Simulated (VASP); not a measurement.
# KBr in VASP: a series of runs

The runs below take KBr through single point, with HSE06.

Program: VASP 6.6.1. These are calculated values, not measurements. Logs are shortened: lines on timing, memory, paths and dates and some standing lists are left out, and cuts for length are marked.

**1. The cell of the first run**

Symmetry: Fm-3m, No. 225, cubic system. The conventional cell has a = 6.499 Å, b = 6.499 Å, c = 6.499 Å, α = 90.00°, β = 90.00°, γ = 90.00°. K (site symmetry m-3m) has 6 Br at 3.25 Å within 4.3 Å. Within 4.3 Å of Br (site symmetry m-3m) lie 6 K at 3.25 Å.

**2. Single point, HSE06 (strain -1.6%)**

The input, POSCAR:

```
KBr
1.0
    0.0000000000      3.2492694200      3.2492694200
    3.2492694200      0.0000000000      3.2492694200
    3.2492694200      3.2492694200      0.0000000000
K Br
1 1
Direct
    0.0000000000      0.0000000000      0.0000000000
    0.5000000000      0.5000000000      0.5000000000
```

The input, INCAR.step1:

```
SYSTEM = KBr
ALGO = Normal
EDIFF = 1E-5
ENCUT = 520
GGA = PE
ISIF = 2
ISMEAR = 0
LASPH = .TRUE.
LCHARG = .FALSE.
LREAL = .FALSE.
LWAVE = .TRUE.
NBANDS = 15
NELM = 60
PREC = Accurate
SIGMA = 0.01
```

The input, INCAR.step2:

```
SYSTEM = KBr
ALGO = Normal
EDIFF = 1E-6
ENCUT = 520
GGA = PE
HFSCREEN = 0.2079
ISIF = 2
ISMEAR = 0
ISTART = 1
LASPH = .TRUE.
LCHARG = .FALSE.
LHFCALC = .TRUE.
LREAL = .FALSE.
LWAVE = .FALSE.
NBANDS = 15
NELM = 60
PREC = Accurate
PRECFOCK = Normal
SIGMA = 0.01
```

The input, KPOINTS:

```
k-points
0
G
  4 4 4
  0 0 0
```

Potentials or basis: VASP PAW PBE potentials, release 64 (K_sv, Br).

Started as:

```bash
$ cat potpaw_PBE.64/K_sv/POTCAR potpaw_PBE.64/Br/POTCAR > POTCAR
$ cp INCAR.step1 INCAR
$ mpirun -np 1 vasp_std > vasp.out
$ cp INCAR.step2 INCAR
$ mpirun -np 1 vasp_std > vasp.out
```

OUTCAR:

```text
SYSTEM = KBr
   EDIFF = 1E-6
   ENCUT = 520
   GGA = PE
   HFSCREEN = 0.2079
   ISIF = 2
   ISMEAR = 0
   ISTART = 1
   LASPH = .TRUE.
   LHFCALC = .TRUE.
   LREAL = .FALSE.
   NELM = 60
   PREC = Accurate
   PRECFOCK = Normal

 ion  position               nearest neighbor table
   1  0.000  0.000  0.000-   2 3.25   2 3.25   2 3.25   2 3.25   2 3.25   2 3.25
   2  0.500  0.500  0.500-   1 3.25   1 3.25   1 3.25   1 3.25   1 3.25   1 3.25

  LATTYP: Found a face centered cubic cell.
 ALAT       =     6.4985388400

  Lattice vectors:

 A1 = (   0.0000000000,   3.2492694200,   3.2492694200)
 A2 = (   3.2492694200,   0.0000000000,   3.2492694200)
 A3 = (   3.2492694200,   3.2492694200,   0.0000000000)

Analysis of symmetry for initial positions (statically):
=====================================================================
 Subroutine PRICEL returns:
 Original cell was already a primitive cell.

 Routine SETGRP: Setting up the symmetry group for a
 face centered cubic supercell.

 Subroutine GETGRP returns: Found 48 space group operations
 (whereof 48 operations were pure point group operations)
 out of a pool of 48 trial point group operations.

The static configuration has the point symmetry O_h .

Analysis of symmetry for dynamics (positions and initial velocities):
=====================================================================
 Subroutine PRICEL returns:
 Original cell was already a primitive cell.

 Routine SETGRP: Setting up the symmetry group for a
 face centered cubic supercell.

 Subroutine GETGRP returns: Found 48 space group operations
 (whereof 48 operations were pure point group operations)
 out of a pool of 48 trial point group operations.

The dynamic configuration has the point symmetry O_h .

 Subroutine INISYM returns: Found 48 space group operations
 (whereof 48 operations are pure point group operations),
 and found     1 'primitive' translations

----------------------------------------------------------------------------------------

                                     Primitive cell

  volume of cell :      68.6100

  direct lattice vectors                    reciprocal lattice vectors
     0.000000000  3.249269420  3.249269420    -0.153880745  0.153880745  0.153880745
     3.249269420  0.000000000  3.249269420     0.153880745 -0.153880745  0.153880745
     3.249269420  3.249269420  0.000000000     0.153880745  0.153880745 -0.153880745

  length of vectors
     4.595160882  4.595160882  4.595160882     0.266529269  0.266529269  0.266529269

  position of ions in fractional coordinates (direct lattice)
     0.000000000  0.000000000  0.000000000
     0.500000000  0.500000000  0.500000000

  ion indices of the primitive-cell ions
   primitive index   ion index
                 1           1
                 2           2

----------------------------------------------------------------------------------------

 KPOINTS: k-points

Automatic generation of k-mesh.
 Grid dimensions read from file:
 generate k-points for:    4    4    4

 Generating k-lattice:

  Cartesian coordinates                     Fractional coordinates (reciprocal lattice)
    -0.038470186  0.038470186  0.038470186     0.250000000  0.000000000  0.000000000
     0.038470186 -0.038470186  0.038470186     0.000000000  0.250000000  0.000000000
     0.038470186  0.038470186 -0.038470186     0.000000000  0.000000000  0.250000000

  Length of vectors
     0.066632317  0.066632317  0.066632317

  Shift w.r.t. Gamma in fractional coordinates (k-lattice)
     0.000000000  0.000000000  0.000000000

 Subroutine IBZKPT returns following result:
 ===========================================

 Found      8 irreducible k-points:

 Following reciprocal coordinates:
            Coordinates               Weight
  0.000000  0.000000  0.000000      1.000000
  0.250000  0.000000  0.000000      8.000000
  0.500000  0.000000  0.000000      4.000000
  0.250000  0.250000  0.000000      6.000000
  0.500000  0.250000  0.000000     24.000000
 -0.250000  0.250000  0.000000     12.000000
  0.500000  0.500000  0.000000      3.000000
 -0.250000  0.500000  0.250000      6.000000
   k-points           NKPTS =      8   k-points in BZ     NKDIM =     64   number of bands    NBANDS=     15
   number of dos      NEDOS =    301   number of ions     NIONS =      2
   total plane-waves  NPLWV =  46656
   dimension x,y,z NGX =    36 NGY =   36 NGZ =   36
   dimension x,y,z NGXF=    72 NGYF=   72 NGZF=   72
   ions per type =               1   1
   NGX,Y,Z   is equivalent  to a cutoff of  13.02, 13.02, 13.02 a.u.
   NGXF,Y,Z  is equivalent  to a cutoff of  26.05, 26.05, 26.05 a.u.
 SYSTEM =  KBr
   PREC   = accura    normal or accurate (medium, high low for compatibility)
   ISTART =      1    job   : 0-new  1-cont  2-samecut
   ICHARG =      0    charge: 1-file 2-atom 10-const
   ISPIN  =      1    spin polarized calculation?
   LNONCOLLINEAR =      F non collinear calculations
   LSORBIT =      F    spin-orbit coupling
   LASPH  =      T    aspherical Exc in radial PAW
   ENCUT  =  520.0 eV  38.22 Ry    6.18 a.u.   8.54  8.54  8.54*2*pi/ulx,y,z
   NELM   =     60;   NELMIN=  2; NELMDL=  0     # of ELM steps
   EDIFF  = 0.1E-05   stopping-criterion for ELM
   LREAL  =      F    real-space projection
   EDIFFG = 0.1E-04   stopping-criterion for IOM
   NSW    =      0    number of steps for IOM
   IBRION =     -1    ionic relax: 0-MD 1-quasi-New 2-CG
   NFREE  =      0    steps in history (QN), initial steepest desc. (CG)
   ISIF   =      2    stress and relaxation
   ISYM   =      3    0-nonsym 1-usesym 2-fastsym
   POTIM  = 0.5000    time-step for ionic-motion
   TEBEG  =    0.0;   TEEND  =   0.0 temperature during run
   PSTRESS=    0.0 pullay stress
   NELECT =      16.0000    total number of electrons
   NUPDOWN=      -1.0000    fix difference up-down
   EMIN   =  10.00;   EMAX   =-10.00  energy-range for DOS
   EFERMI =   0.00;   METHOD = LEGACY
   ISMEAR =     0;   SIGMA  =   0.01  broadening in eV -4-tet -1-fermi 0-gaus
   EFERMI_NEDOS =   21; number of points for ismear=-14 and -15
   IALGO  =     38    algorithm
   IMIX   =      1    mixing-type and parameters
     AMIX     =   0.40;   BMIX     =  1.00
     AMIX_MAG =   1.60;   BMIX_MAG =  1.00
  volume/ion in A,a.u.               =      34.30       231.50
  Fermi-wavevector in a.u.,A,eV,Ry     =   1.007672  1.904224 13.815389  1.015402
  Thomas-Fermi vector in A             =   2.140491
   LORBIT       =      0    0 simple, 1 ext, 2 COOP (PROOUT), +10 PAW based schemes
   GGA     = PE    functional components
   LHFCALC =     T    Hartree Fock is set to
   PRECFOCK=normal    Normal, Fast or Accurate (Low or Medium for compatibility)
   ENCUT4O =  -1.0   cutoff for four orbital integrals eV
   NKREDX  =     1    reduce k-point grid by
   NKREDY  =     1    reduce k-point grid by
   NKREDZ  =     1    reduce k-point grid by
   AEXX    =    0.2500 exact exchange contribution
   HFSCREEN=    0.2079 screening length (either q_TF or 0.3 A-1)
   HFSCREENC=   0.2079 screening length for correlation (either q_TF or 0.3 A-1)
   ENCUTFOCK=  -1.0 apply spherical cutoff to Coloumb kernel
   IVDW    =     0    specifies the selected vdW correction
   LEPSILON=     F    determine dielectric tensor
   LRPA    =     F    only Hartree local field effects (RPA)
 non-spin polarized calculation
 Gauss-broadening in eV      SIGMA  =   0.01
  energy-cutoff  :      520.00
  volume of cell :       68.61
 maximum number of plane-waves:      1859
 NGX is ok and might be reduce to    36

 number of electron      16.0000001 magnetization

 Free energy of the ion-electron system (eV)
  ---------------------------------------------------
  ext. energy  EPLUGINS =         0.00000000
  ---------------------------------------------------
  free energy    TOTEN  =        -7.15033199 eV

  energy without entropy =       -7.15033199  energy(sigma->0) =       -7.15033199

 E-fermi :  -2.3600     XC(G=0):  -6.3327

 val. band max:       -2.4243049809   @ k =   0.0000   0.0000   0.0000
 cond. band min:       3.3141257451   @ k =   0.0000   0.0000   0.0000
 fundamental gap:      5.7384307260
 Fermi energy:        -2.3600454740

 k-point     1 :       0.0000    0.0000    0.0000
  band No.  band energies     occupation
      1     -32.2937      2.00000
      2     -15.8124      2.00000
      3     -14.4215      2.00000
      4     -14.4215      2.00000
      5     -14.4215      2.00000
      6      -2.4243      2.00000
      7      -2.4243      2.00000
      8      -2.4243      2.00000
      9       3.3141      0.00000
     10       6.5573      0.00000
     11       6.5573      0.00000
     12       6.5573      0.00000
     13       7.5371      0.00000
     14       7.5371      0.00000
     15      10.4602      0.00000

 k-point     2 :       0.2500    0.0000    0.0000
  band No.  band energies     occupation
      1     -32.2900      2.00000
      2     -15.9130      2.00000
      3     -14.4235      2.00000
      4     -14.4235      2.00000
      5     -14.2696      2.00000
      6      -3.1716      2.00000
      7      -2.6243      2.00000
      8      -2.6243      2.00000
      9       4.6225      0.00000
     10       6.4179      0.00000
     11       7.3384      0.00000
     12       7.3384      0.00000
     13       8.4033      0.00000
     14       8.4033      0.00000
     15      11.6887      0.00000
[... 77 lines left out ...]
      3     -14.5350      2.00000
      4     -14.4665      2.00000
      5     -14.4665      2.00000
      6      -3.3460      2.00000
      7      -2.7499      2.00000
      8      -2.7499      2.00000
      9       4.5920      0.00000
     10       6.2510      0.00000
     11       8.6363      0.00000
     12       8.6375      0.00000
     13       9.0758      0.00000
     14      10.2912      0.00000
     15      10.2912      0.00000

 k-point     8 :      -0.2500    0.5000    0.2500
  band No.  band energies     occupation
      1     -32.2839      2.00000
      2     -15.7910      2.00000
      3     -14.5005      2.00000
      4     -14.5005      2.00000
      5     -14.3101      2.00000
      6      -3.0890      2.00000
      7      -3.0890      2.00000
      8      -3.0375      2.00000
      9       6.2895      0.00000
     10       6.2895      0.00000
     11       7.3687      0.00000
     12       8.3182      0.00000
     13       9.9526      0.00000
     14      10.3291      0.00000
     15      10.6316      0.00000

------------------------ aborting loop because EDIFF is reached ----------------------------------------

  FORCE on cell =-STRESS in cart. coord.  units (eV):
  Direction    XX          YY          ZZ          XY          YZ          ZX
  --------------------------------------------------------------------------------------
  -------------------------------------------------------------------------------------
  Total        0.5771498      0.5771498      0.5771498     -0.0000000     -0.0000000     -0.0000000
  in kB       13.4775820     13.4775820     13.4775820     -0.0000000     -0.0000000     -0.0000000
  external PRESSURE =      13.4775820 kB  Pullay stress =       0.0000000 kB

 VOLUME and BASIS-vectors are now :
 -----------------------------------------------------------------------------
  energy-cutoff  :      520.00
  volume of cell :       68.61
      direct lattice vectors                 reciprocal lattice vectors
     0.000000000  3.249269420  3.249269420    -0.153880745  0.153880745  0.153880745
     3.249269420  0.000000000  3.249269420     0.153880745 -0.153880745  0.153880745
     3.249269420  3.249269420  0.000000000     0.153880745  0.153880745 -0.153880745

 POSITION                                       TOTAL-FORCE (eV/Angst)
 -----------------------------------------------------------------------------------
      0.00000      0.00000      0.00000         0.000000      0.000000      0.000000
      3.24927      3.24927      3.24927        -0.000000     -0.000000     -0.000000
 -----------------------------------------------------------------------------------
    total drift:                               -0.000000     -0.000000     -0.000000

  FREE ENERGIE OF THE ION-ELECTRON SYSTEM (eV)
  ---------------------------------------------------
  free  energy   TOTEN  =        -7.1503319880 eV

  energy  without entropy=       -7.1503319880  energy(sigma->0) =       -7.15033199
```

Wall time 11 min (1 thread of AMD EPYC 7R43 (Zen 3), shared host); peak memory 0.28 GiB.

What came out:

* Free energy: -7.1503 eV
* Pressure: 1.3 GPa
* Band gap on the k mesh: 5.74 eV

Caveat: the cell differs from its parent crystal (strain -1.6%); the PAW data sets were made with another functional, which shifts forces and pressure a little.

**3. Single point, HSE06 (uniaxial z strain -1.1%)**

The input, POSCAR:

```
KBr
1.0
    0.0000000000      3.3024386828      3.2654513696
    3.3024386828      0.0000000000      3.2654513696
    3.3024386828      3.3024386828      0.0000000000
K Br
1 1
Direct
    0.0000000000      0.0000000000      0.0000000000
    0.5000000000      0.5000000000      0.5000000000
```

The input, INCAR.step1:

```
SYSTEM = KBr
PREC     = Accurate       ! precision mode
ENCUT    = 520            ! plane-wave cutoff, eV
EDIFF    = 1E-5           ! SCF threshold, eV
ISMEAR   = 0              ! smearing method
SIGMA    = 0.01           ! smearing width, eV
LREAL    = .FALSE.        ! projectors in reciprocal space
LASPH    = .TRUE.         ! aspherical terms in the spheres
NELM     = 80             ! most SCF steps
ALGO     = Normal         ! electronic algorithm
ISIF     = 2              ! what is computed and relaxed
LWAVE    = .TRUE.         ! write WAVECAR
LCHARG   = .FALSE.        ! write CHGCAR
NBANDS   = 15             ! bands
GGA      = PE             ! functional
```

The input, INCAR.step2:

```
SYSTEM = KBr
PREC     = Accurate       ! precision mode
ENCUT    = 520            ! plane-wave cutoff, eV
EDIFF    = 1E-6           ! SCF threshold, eV
ISMEAR   = 0              ! smearing method
SIGMA    = 0.01           ! smearing width, eV
LREAL    = .FALSE.        ! projectors in reciprocal space
LASPH    = .TRUE.         ! aspherical terms in the spheres
NELM     = 80             ! most SCF steps
ALGO     = Normal         ! electronic algorithm
ISIF     = 2              ! what is computed and relaxed
LWAVE    = .FALSE.        ! write WAVECAR
LCHARG   = .FALSE.        ! write CHGCAR
GGA      = PE             ! functional
LHFCALC  = .TRUE.         ! exact exchange
HFSCREEN = 0.2079         ! screening, 1/A
PRECFOCK = Normal       
NBANDS   = 15             ! bands
ISTART   = 1
```

The input, KPOINTS:

```
Automatic mesh
0
G
  4 4 4
  0 0 0
```

Potentials or basis: VASP PAW PBE potentials, release 64 (K_sv, Br).

Started as:

```bash
$ cat potpaw_PBE.64/K_sv/POTCAR potpaw_PBE.64/Br/POTCAR > POTCAR
$ cp INCAR.step1 INCAR
$ mpirun -np 1 vasp_std > vasp.out
$ cp INCAR.step2 INCAR
$ mpirun -np 1 vasp_std > vasp.out
```

OUTCAR:

```text
SYSTEM = KBr
   PREC = Accurate
   ENCUT = 520
   EDIFF = 1E-6
   ISMEAR = 0
   LREAL = .FALSE.
   LASPH = .TRUE.
   NELM = 80
   ISIF = 2
   GGA = PE
   LHFCALC = .TRUE.
   HFSCREEN = 0.2079
   PRECFOCK = Normal
   ISTART = 1

 ion  position               nearest neighbor table
   1  0.000  0.000  0.000-   2 3.27   2 3.27
   2  0.500  0.500  0.500-   1 3.27   1 3.27

  LATTYP: Found a body centered tetragonal cell.
 ALAT       =     4.6703535741
[... 419 lines left out ...]

------------------------ aborting loop because EDIFF is reached ----------------------------------------

  FORCE on cell =-STRESS in cart. coord.  units (eV):
  Direction    XX          YY          ZZ          XY          YZ          ZX
  --------------------------------------------------------------------------------------
  -------------------------------------------------------------------------------------
  Total        0.2276340      0.2276340      0.4040295      0.0000000     -0.0000000      0.0000000
  in kB        5.1204133      5.1204133      9.0882647      0.0000000     -0.0000000      0.0000000
  external PRESSURE =       6.4430304 kB  Pullay stress =       0.0000000 kB

 VOLUME and BASIS-vectors are now :
 -----------------------------------------------------------------------------
  energy-cutoff  :      520.00
  volume of cell :       71.23
      direct lattice vectors                 reciprocal lattice vectors
     0.000000000  3.302438683  3.265451370    -0.151403265  0.151403265  0.153118189
     3.302438683  0.000000000  3.265451370     0.151403265 -0.151403265  0.153118189
     3.302438683  3.302438683  0.000000000     0.151403265  0.151403265 -0.153118189

 POSITION                                       TOTAL-FORCE (eV/Angst)
 -----------------------------------------------------------------------------------
      0.00000      0.00000      0.00000         0.000000      0.000000      0.000000
      3.30244      3.30244      3.26545         0.000000      0.000000      0.000000
 -----------------------------------------------------------------------------------
    total drift:                               -0.000000      0.000000     -0.000000

  FREE ENERGIE OF THE ION-ELECTRON SYSTEM (eV)
  ---------------------------------------------------
  free  energy   TOTEN  =        -7.1660170191 eV

  energy  without entropy=       -7.1660170191  energy(sigma->0) =       -7.16601702
```

Wall time 15 min (1 thread of AMD EPYC 7R43 (Zen 3), shared host); peak memory 0.28 GiB.

Results:

| Quantity | Value |
| --- | --- |
| Free energy | -7.1660 eV |
| Pressure | 0.6 GPa |
| Band gap on the k mesh | 5.62 eV |

Levels at points of the mesh, in eV from the valence-band top:
```tsv
k point	band 6	band 7	band 8	band 9	band 10	band 11
(0.00, 0.00, 0.00)	0.00	0.00	0.00	5.62	8.95	8.95
(0.50, 0.00, 0.00)	-1.25	-0.35	-0.35	7.76	9.63	11.36
(0.50, 0.50, 0.00)	-0.87	-0.33	-0.33	7.04	8.53	10.87
(0.50, 0.00, 0.50)	-0.89	-0.31	-0.30	7.06	8.52	10.81
```

Caveat: the cell differs from its parent crystal (uniaxial z strain -1.1%); the PAW data sets were made with another functional, which shifts forces and pressure a little.
